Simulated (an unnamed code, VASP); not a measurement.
# SrSnSe3: VASP beside the unnamed code

```
CELL_PARAMETERS angstrom
5.84518 0.00000 0.00000
0.00000 5.84518 0.00000
0.00000 0.00000 5.84518
ATOMIC_POSITIONS crystal
Sr 0.00000 0.00000 0.00000
Sn 0.50000 0.50000 0.50000
Se 0.50000 0.50000 0.00000
Se 0.50000 0.00000 0.50000
Se 0.00000 0.50000 0.50000
```

Alike in both runs: task single point; functional PBE; k mesh 4 × 4 × 4; occupations gaussian, width 0.05 eV; no spin polarisation.

|  | VASP | unnamed code |
| --- | --- | --- |
| version | VASP 6.6.1 | unnamed code |
| potentials or method | VASP PAW PBE potentials, release 64 (Sr_sv, Sn_d, Se) | scalar-relativistic, plane waves, PAW |
| plane-wave cutoff (eV) | 500 | 420 |
| valence electrons in the cell | 42 | 72 |

```csv
,VASP,unnamed code,unnamed code less VASP
gap on the k mesh at the Fermi level (eV),none,none,-
pressure (GPa),-6.4,-6.4,-0.01
```

A gap of «none» marks a metal or a gap that the smearing closes. The functional is the same, so the differences come from potentials, cutoffs and numerics. VASP's potentials hold 42 valence electrons a cell and the unnamed code's 72, so a difference there can come from the potentials and not from the codes.

Time and hardware:

|  | VASP | unnamed code |
| --- | --- | --- |
| wall time | not given | 4.5 s |
| run on | 1 core | 1 thread |
| processor | Intel Xeon Platinum 8259CL (Skylake/Cascade Lake) | Intel Xeon at 2.3 GHz |
| launch command | `mpirun -np 1 vasp_std > vasp.out` | `dft run input.yaml --threads 1 --pin off --max-ram 1228MiB --backend cpu --events-out ev --progress --plain --runs-dir out` |

Each run was timed once on a shared host, so it is rough. A time includes anything else that the run computed. The unnamed code was a development build. These times show the scale of the cost.
